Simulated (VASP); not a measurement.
# NiO (Fm-3m) in VASP: a series of runs

NiO is run at these levels: PBE; tasks: single point.

Program: VASP 6.6.1. These are calculated values, not measurements. Logs are shortened: lines on timing, memory, paths and dates and some standing lists are left out, and cuts for length are marked.

**1. The cell of the first run**

It takes space group Fm-3m (No. 225, cubic). The conventional cell has a = 4.180 Å, b = 4.180 Å, c = 4.180 Å, α = 90.00°, β = 90.00°, γ = 90.00°. Ni (site symmetry m-3m) has 6 O at 2.09 Å within 2.8 Å. O (site symmetry m-3m) has 6 Ni at 2.09 Å within 2.8 Å.

**2. Single point, PBE**

INCAR reads:

```
PREC = Accurate
ENCUT = 600
EDIFF = 1E-6
ISMEAR = 0
SIGMA = 0.02
LREAL = False
LASPH = True
NELM = 120
ALGO = Normal
ISIF = 2
LWAVE = False
LCHARG = False
GGA = PE
NBANDS = 24
ISYM = 0
GGA_COMPAT = False
```

KPOINTS reads:

```
Automatic mesh
0
Gamma
  5 9 9
```

POSCAR reads:

```
NiO
1.0
    0.0000000000      4.1800000000      4.1800000000
    2.0900000000      0.0000000000      2.0900000000
    2.0900000000      2.0900000000      0.0000000000
Ni O
2 2
Direct
    0.2500000000      0.5000000000      0.5000000000
    0.7500000000      0.5000000000      0.5000000000
    0.0000000000      0.0000000000      0.0000000000
    0.5000000000      0.0000000000      0.0000000000
```

Potentials or basis: VASP PAW PBE potentials, release 64 (Ni, O).

Launch:

```
$ cat potpaw_PBE.64/Ni/POTCAR potpaw_PBE.64/O/POTCAR > POTCAR
$ mpirun -np 1 vasp_std > vasp.out
```

OUTCAR:

```text
PREC = Accurate
   ENCUT = 600
   EDIFF = 1E-6
   ISMEAR = 0
   LREAL = False
   LASPH = True
   NELM = 120
   ISIF = 2
   GGA = PE
   ISYM = 0

 ion  position               nearest neighbor table
   1  0.250  0.500  0.500-   3 2.09   3 2.09   4 2.09   3 2.09   4 2.09   4 2.09   2 2.96   2 2.96
                             2 2.96   2 2.96   2 2.96   2 2.96
   2  0.750  0.500  0.500-   4 2.09   3 2.09   4 2.09   3 2.09   4 2.09   3 2.09   1 2.96   1 2.96
                             1 2.96   1 2.96   1 2.96   1 2.96
   3  0.000  0.000  0.000-   2 2.09   1 2.09   2 2.09   1 2.09   2 2.09   1 2.09
   4  0.500  0.000  0.000-   1 2.09   1 2.09   2 2.09   1 2.09   2 2.09   2 2.09

IMPORTANT INFORMATION: All symmetrisations will be switched off!
NOSYMM: (Re-)initialisation of all symmetry stuff for point group C_1.

----------------------------------------------------------------------------------------

                                     Primitive cell

  volume of cell :      36.5173

  direct lattice vectors                    reciprocal lattice vectors
     0.000000000  4.180000000  4.180000000    -0.119617225  0.119617225  0.119617225
     2.090000000  0.000000000  2.090000000     0.239234450 -0.239234450  0.239234450
     2.090000000  2.090000000  0.000000000     0.239234450  0.239234450 -0.239234450

  length of vectors
     5.911412691  2.955706345  2.955706345     0.207183111  0.414366222  0.414366222

  position of ions in fractional coordinates (direct lattice)
     0.250000000  0.500000000  0.500000000
     0.750000000  0.500000000  0.500000000
     0.000000000  0.000000000  0.000000000
     0.500000000  0.000000000  0.000000000

  ion indices of the primitive-cell ions
   primitive index   ion index
                 1           1
                 2           2
                 3           3
                 4           4

----------------------------------------------------------------------------------------

 KPOINTS: Automatic mesh

Automatic generation of k-mesh.
 Grid dimensions read from file:
 generate k-points for:    5    9    9

 Generating k-lattice:

  Cartesian coordinates                     Fractional coordinates (reciprocal lattice)
    -0.023923445  0.023923445  0.023923445     0.200000000  0.000000000  0.000000000
     0.026581606 -0.026581606  0.026581606     0.000000000  0.111111111  0.000000000
     0.026581606  0.026581606 -0.026581606     0.000000000  0.000000000  0.111111111

  Length of vectors
     0.041436622  0.046040691  0.046040691

  Shift w.r.t. Gamma in fractional coordinates (k-lattice)
     0.000000000  0.000000000  0.000000000

 -----------------------------------------------------------------------------
|                                                                             |
|           W    W    AA    RRRRR   N    N  II  N    N   GGGG   !!!           |
|           W    W   A  A   R    R  NN   N  II  NN   N  G    G  !!!           |
|           W    W  A    A  R    R  N N  N  II  N N  N  G       !!!           |
|           W WW W  AAAAAA  RRRRR   N  N N  II  N  N N  G  GGG   !            |
|           WW  WW  A    A  R   R   N   NN  II  N   NN  G    G                |
|           W    W  A    A  R    R  N    N  II  N    N   GGGG   !!!           |
|                                                                             |
|     Your reciprocal lattice and k-lattice belong to different lattice       |
|     classes:                                                                |
|                                                                             |
|        The reciprocal lattice is rhombohedral (trigonal),                   |
|        whereas your k-lattice is base-centered monoclinic.                  |
|                                                                             |
|     Results are often still useful ...                                      |
|                                                                             |
 -----------------------------------------------------------------------------

 WARNING: IBZKPT: internal override: KBLOWUP is changed to .FALSE.
      ... skipping the blow-up phase ...

 Subroutine IBZKPT returns following result:
 ===========================================

 Found    203 irreducible k-points:

 Following reciprocal coordinates:
            Coordinates               Weight
  0.000000  0.000000  0.000000      1.000000
  0.200000  0.000000  0.000000      2.000000
  0.400000  0.000000  0.000000      2.000000
  0.000000  0.111111  0.000000      2.000000
  0.200000  0.111111  0.000000      2.000000
  0.400000  0.111111  0.000000      2.000000
[... 16 lines left out ...]
 -0.200000  0.444444  0.000000      2.000000
  0.000000  0.000000  0.111111      2.000000
 [... further k-points ...]
   k-points           NKPTS =    203   k-points in BZ     NKDIM =    203   number of bands    NBANDS=     24
   number of dos      NEDOS =    301   number of ions     NIONS =      4
   total plane-waves  NPLWV =  27648
   dimension x,y,z NGX =    48 NGY =   24 NGZ =   24
   dimension x,y,z NGXF=    96 NGYF=   48 NGZF=   48
   ions per type =               2   2
   NGX,Y,Z   is equivalent  to a cutoff of  13.50, 13.50, 13.50 a.u.
   NGXF,Y,Z  is equivalent  to a cutoff of  27.00, 27.00, 27.00 a.u.
 SYSTEM =  unknown system
   PREC   = accura    normal or accurate (medium, high low for compatibility)
   ISTART =      0    job   : 0-new  1-cont  2-samecut
   ICHARG =      2    charge: 1-file 2-atom 10-const
   ISPIN  =      1    spin polarized calculation?
   LNONCOLLINEAR =      F non collinear calculations
   LSORBIT =      F    spin-orbit coupling
   LASPH  =      T    aspherical Exc in radial PAW
   ENCUT  =  600.0 eV  44.10 Ry    6.64 a.u.  11.81  5.90  5.90*2*pi/ulx,y,z
   NELM   =    120;   NELMIN=  2; NELMDL= -5     # of ELM steps
   EDIFF  = 0.1E-05   stopping-criterion for ELM
   LREAL  =      F    real-space projection
   EDIFFG = 0.1E-04   stopping-criterion for IOM
   NSW    =      0    number of steps for IOM
   IBRION =     -1    ionic relax: 0-MD 1-quasi-New 2-CG
   NFREE  =      0    steps in history (QN), initial steepest desc. (CG)
   ISIF   =      2    stress and relaxation
   ISYM   =      0    0-nonsym 1-usesym 2-fastsym
   POTIM  = 0.5000    time-step for ionic-motion
   TEBEG  =    0.0;   TEEND  =   0.0 temperature during run
   PSTRESS=    0.0 pullay stress
   NELECT =      32.0000    total number of electrons
   NUPDOWN=      -1.0000    fix difference up-down
   EMIN   =  10.00;   EMAX   =-10.00  energy-range for DOS
   EFERMI =   0.00;   METHOD = LEGACY
   ISMEAR =     0;   SIGMA  =   0.02  broadening in eV -4-tet -1-fermi 0-gaus
   EFERMI_NEDOS =   21; number of points for ismear=-14 and -15
   IALGO  =     38    algorithm
   IMIX   =      4    mixing-type and parameters
     AMIX     =   0.40;   BMIX     =  1.00
     AMIX_MAG =   1.60;   BMIX_MAG =  1.00
  volume/ion in A,a.u.               =       9.13        61.61
  Fermi-wavevector in a.u.,A,eV,Ry     =   1.566602  2.960448 33.391966  2.454240
  Thomas-Fermi vector in A             =   2.668905
   LORBIT       =      0    0 simple, 1 ext, 2 COOP (PROOUT), +10 PAW based schemes
   GGA     = PE    functional components
   LHFCALC =     F    Hartree Fock is set to
   AEXX    =    0.0000 exact exchange contribution
   IVDW    =     0    specifies the selected vdW correction
   LEPSILON=     F    determine dielectric tensor
   LRPA    =     F    only Hartree local field effects (RPA)
 non-spin polarized calculation
 Gauss-broadening in eV      SIGMA  =   0.02
  energy-cutoff  :      600.00
  volume of cell :       36.52
 maximum number of plane-waves:      1231
   NGX = 23   NGY = 11   NGZ = 11

 number of electron      32.0000009 magnetization

 Free energy of the ion-electron system (eV)
  ---------------------------------------------------
  ext. energy  EPLUGINS =         0.00000000
  ---------------------------------------------------
  free energy    TOTEN  =       -22.75563432 eV

  energy without entropy =      -22.75489699  energy(sigma->0) =      -22.75526566

 E-fermi :   7.8168     XC(G=0): -12.6706

 val. band max:        7.8147777430   @ k =   0.4000   0.4444   0.4444
 cond. band min:       7.8187016009   @ k =   0.0000   0.2222   0.3333
 fundamental gap:      0.0039238579
 Fermi energy:         7.8167903018

 k-point     1 :       0.0000    0.0000    0.0000
  band No.  band energies     occupation
      1     -12.5916      2.00000
      2     -11.2483      2.00000
      3      -0.2982      2.00000
      4       2.4340      2.00000
      5       2.4348      2.00000
      6       4.7325      2.00000
[... 16 lines left out ...]
     23      22.0270      0.00000
     24      25.6776      0.00000

 k-point     2 :       0.2000    0.0000    0.0000
  band No.  band energies     occupation
      1     -12.4812      2.00000
      2     -11.3995      2.00000
      3       0.0686      2.00000
      4       2.5666      2.00000
      5       2.5673      2.00000
      6       3.9199      2.00000
[... 16 lines left out ...]
     23      22.4382      0.00000
     24      23.7019      0.00000

 k-point     3 :       0.4000    0.0000    0.0000
  band No.  band energies     occupation
      1     -12.1775      2.00000
      2     -11.7674      2.00000
      3       1.0667      2.00000
      4       2.4594      2.00000
      5       2.9526      2.00000
      6       2.9533      2.00000
[... 16 lines left out ...]
     23      23.5765      0.00000
     24      23.5772      0.00000
[... 514 lines left out ...]
 k-point    23 :      -0.2000    0.4444    0.0000
  band No.  band energies     occupation
      1     -11.2461      2.00000
      2     -11.2342      2.00000
      3      -0.1225      2.00000
      4       0.8861      2.00000
      5       2.3684      2.00000
      6       2.4587      2.00000
[... 16 lines left out ...]
     23      20.3232      0.00000
     24      21.1965      0.00000

 k-point    24 :       0.0000    0.0000    0.1111
  band No.  band energies     occupation
      1     -12.4559      2.00000
      2     -11.2431      2.00000
      3      -0.0498      2.00000
      4       2.3281      2.00000
      5       2.5215      2.00000
      6       3.7642      2.00000
[... 16 lines left out ...]
     23      22.3795      0.00000
     24      23.4174      0.00000

 [... further k-points ...]

------------------------ aborting loop because EDIFF is reached ----------------------------------------

  FORCE on cell =-STRESS in cart. coord.  units (eV):
  Direction    XX          YY          ZZ          XY          YZ          ZX
  --------------------------------------------------------------------------------------
  -------------------------------------------------------------------------------------
  Total       -0.7703849     -0.7294940     -0.7294793      0.0220056     -0.0323468      0.0220051
  in kB      -33.8002163    -32.0061505    -32.0055069      0.9654819     -1.4191971      0.9654614
  external PRESSURE =     -32.6039579 kB  Pullay stress =       0.0000000 kB

 VOLUME and BASIS-vectors are now :
 -----------------------------------------------------------------------------
  energy-cutoff  :      600.00
  volume of cell :       36.52
      direct lattice vectors                 reciprocal lattice vectors
     0.000000000  4.180000000  4.180000000    -0.119617225  0.119617225  0.119617225
     2.090000000  0.000000000  2.090000000     0.239234450 -0.239234450  0.239234450
     2.090000000  2.090000000  0.000000000     0.239234450  0.239234450 -0.239234450

 POSITION                                       TOTAL-FORCE (eV/Angst)
 -----------------------------------------------------------------------------------
      2.09000      2.09000      2.09000        -0.000010      0.000011      0.000011
      2.09000      4.18000      4.18000         0.000003     -0.000005     -0.000005
      0.00000      0.00000      0.00000         0.000377     -0.000407     -0.000408
      0.00000      2.09000      2.09000        -0.000370      0.000401      0.000402
 -----------------------------------------------------------------------------------
    total drift:                                0.000016     -0.000013     -0.000012

  FREE ENERGIE OF THE ION-ELECTRON SYSTEM (eV)
  ---------------------------------------------------
  free  energy   TOTEN  =       -22.7556343198 eV

  energy  without entropy=      -22.7548969923  energy(sigma->0) =      -22.75526566
```

Run time: 1.7 min. Hardware: 1 thread of Intel Xeon 6975P-C (Granite Rapids), shared host; peak memory 0.31 GiB.

Results:

| Quantity | Value |
| --- | --- |
| Free energy | -22.7556 eV |
| Pressure | -3.3 GPa |
| Band gap on the k mesh | zero (bands 16 and 17 overlap by 0.49 eV) |

Caveat: the cell stands under tension; the run has no spin polarisation; semilocal functionals often make such compounds metallic where correlation or magnetic order opens a gap, which also shifts bond lengths. With open d or f shells a metallic result of PBE can be an artefact of self-interaction; +U or a hybrid may open a gap.

**3. Single point, PBE, collinear spin, ferromagnetic start**

INCAR reads:

```
  ALGO = Normal
  EDIFF = 1E-6
  ENCUT = 600
  GGA = PE
  GGA_COMPAT = F
  ISIF = 2
  ISMEAR = 0
  ISPIN = 2
  ISYM = 0
  LASPH = T
  LCHARG = F
  LMAXMIX = 4
  LORBIT = 11
  LREAL = F
  LWAVE = F
  MAGMOM = 2 2 0 0
  NBANDS = 28
  NELM = 200
  PREC = Accurate
  SIGMA = 0.02
```

KPOINTS reads:

```
k-points
0
Gamma
  5 9 9
```

POSCAR is that of step 2.

Potentials or basis: VASP PAW PBE potentials, release 64 (Ni, O).

Launch:

```
$ cat potpaw_PBE.64/Ni/POTCAR potpaw_PBE.64/O/POTCAR > POTCAR
$ mpirun -np 1 vasp_std > vasp.out
```

OUTCAR:

```text
EDIFF = 1E-6
   ENCUT = 600
   GGA = PE
   ISIF = 2
   ISMEAR = 0
   ISPIN = 2
   ISYM = 0
   LASPH = T
   LORBIT = 11
   LREAL = F
   NELM = 200
   PREC = Accurate

 ion  position               nearest neighbor table
   1  0.250  0.500  0.500-   3 2.09   3 2.09   4 2.09   3 2.09   4 2.09   4 2.09   2 2.96   2 2.96
                             2 2.96   2 2.96   2 2.96   2 2.96
   2  0.750  0.500  0.500-   4 2.09   3 2.09   4 2.09   3 2.09   4 2.09   3 2.09   1 2.96   1 2.96
                             1 2.96   1 2.96   1 2.96   1 2.96
   3  0.000  0.000  0.000-   2 2.09   1 2.09   2 2.09   1 2.09   2 2.09   1 2.09
   4  0.500  0.000  0.000-   1 2.09   1 2.09   2 2.09   1 2.09   2 2.09   2 2.09

IMPORTANT INFORMATION: All symmetrisations will be switched off!
NOSYMM: (Re-)initialisation of all symmetry stuff for point group C_1.

----------------------------------------------------------------------------------------
[... 1671 lines left out ...]

  FORCE on cell =-STRESS in cart. coord.  units (eV):
  Direction    XX          YY          ZZ          XY          YZ          ZX
  --------------------------------------------------------------------------------------
  -------------------------------------------------------------------------------------
  Total        0.8885632      0.9276324      0.9269508     -0.0064965     -0.0076983     -0.0064928
  in kB       38.9852253     40.6993644     40.6694610     -0.2850325     -0.3377596     -0.2848696
  external PRESSURE =      40.1180169 kB  Pullay stress =       0.0000000 kB

 VOLUME and BASIS-vectors are now :
 -----------------------------------------------------------------------------
  energy-cutoff  :      600.00
  volume of cell :       36.52
      direct lattice vectors                 reciprocal lattice vectors
     0.000000000  4.180000000  4.180000000    -0.119617225  0.119617225  0.119617225
     2.090000000  0.000000000  2.090000000     0.239234450 -0.239234450  0.239234450
     2.090000000  2.090000000  0.000000000     0.239234450  0.239234450 -0.239234450

 POSITION                                       TOTAL-FORCE (eV/Angst)
 -----------------------------------------------------------------------------------
      2.09000      2.09000      2.09000         0.000000     -0.000000     -0.000000
      2.09000      4.18000      4.18000        -0.000000      0.000000      0.000000
      0.00000      0.00000      0.00000         0.000061     -0.000067     -0.000066
      0.00000      2.09000      2.09000        -0.000061      0.000067      0.000066
 -----------------------------------------------------------------------------------
    total drift:                                0.000000      0.000000     -0.000000

  FREE ENERGIE OF THE ION-ELECTRON SYSTEM (eV)
  ---------------------------------------------------
  free  energy   TOTEN  =       -22.9494618386 eV

  energy  without entropy=      -22.9491976219  energy(sigma->0) =      -22.94932973

 total charge

# of ion       s       p       d       tot
------------------------------------------
    1        0.331   0.403   8.247   8.981
    2        0.331   0.403   8.247   8.981
    3        1.553   3.423   0.000   4.976
    4        1.553   3.423   0.000   4.976
--------------------------------------------------
tot          3.769   7.652  16.494  27.915

 magnetization (x)

# of ion       s       p       d       tot
------------------------------------------
    1        0.012   0.015   1.396   1.423
    2        0.012   0.015   1.396   1.423
    3        0.028   0.231   0.000   0.259
    4        0.028   0.231   0.000   0.259
--------------------------------------------------
tot          0.079   0.493   2.792   3.363
```

stdout:

```text
POSCAR found type information on POSCAR NiO
 POSCAR found :  2 types and       4 ions
 scaLAPACK will be used
 LDA part: xc-table for (Slater+PW92), standard interpolation
 -----------------------------------------------------------------------------
|                                                                             |
|           W    W    AA    RRRRR   N    N  II  N    N   GGGG   !!!           |
|           W    W   A  A   R    R  NN   N  II  NN   N  G    G  !!!           |
|           W    W  A    A  R    R  N N  N  II  N N  N  G       !!!           |
|           W WW W  AAAAAA  RRRRR   N  N N  II  N  N N  G  GGG   !            |
|           WW  WW  A    A  R   R   N   NN  II  N   NN  G    G                |
|           W    W  A    A  R    R  N    N  II  N    N   GGGG   !!!           |
|                                                                             |
|     Your reciprocal lattice and k-lattice belong to different lattice       |
|     classes:                                                                |
|                                                                             |
|        The reciprocal lattice is rhombohedral (trigonal),                   |
|        whereas your k-lattice is base-centered monoclinic.                  |
|                                                                             |
|     Results are often still useful ...                                      |
|                                                                             |
 -----------------------------------------------------------------------------

 POSCAR, INCAR and KPOINTS ok, starting setup
 FFT: planning ... GRIDC
 FFT: planning ... GRID_SOFT
 FFT: planning ... GRID
 WAVECAR not read
 entering main loop
```

It took 3.6 min on 1 thread of Intel Xeon 6975P-C (Granite Rapids), shared host; peak memory 0.45 GiB.

Results:

- Free energy: -22.9495 eV
- Pressure: 4.0 GPa
- Net moment: 3.45 μB per cell
- Site moments: Ni +1.42; O +0.26 μB
- Valence electrons inside the program's atomic spheres: Ni 8.98; O 4.98

Stress tensor (GPa, compression positive):
```
 3.90 -0.03 -0.03
-0.03  4.07 -0.03
-0.03 -0.03  4.07
```

Levels at points of the mesh, in eV from the Fermi level:
Spin up:
| k point | band 16 | band 17 | band 18 | band 19 | band 20 | band 21 |
| --- | --- | --- | --- | --- | --- | --- |
| (0.00, 0.00, 0.00) | -1.43 | 0.28 | 0.28 | 1.51 | 5.58 | 9.93 |
Spin down:
```tsv
k point	band 12	band 13	band 14	band 15	band 16	band 17
(0.00, 0.00, 0.00)	-0.96	-0.96	-0.62	-0.62	-0.59	1.85
```

Caveat: the cell stands under pressure; semilocal functionals often make such compounds metallic where correlation or magnetic order opens a gap, which also shifts bond lengths.
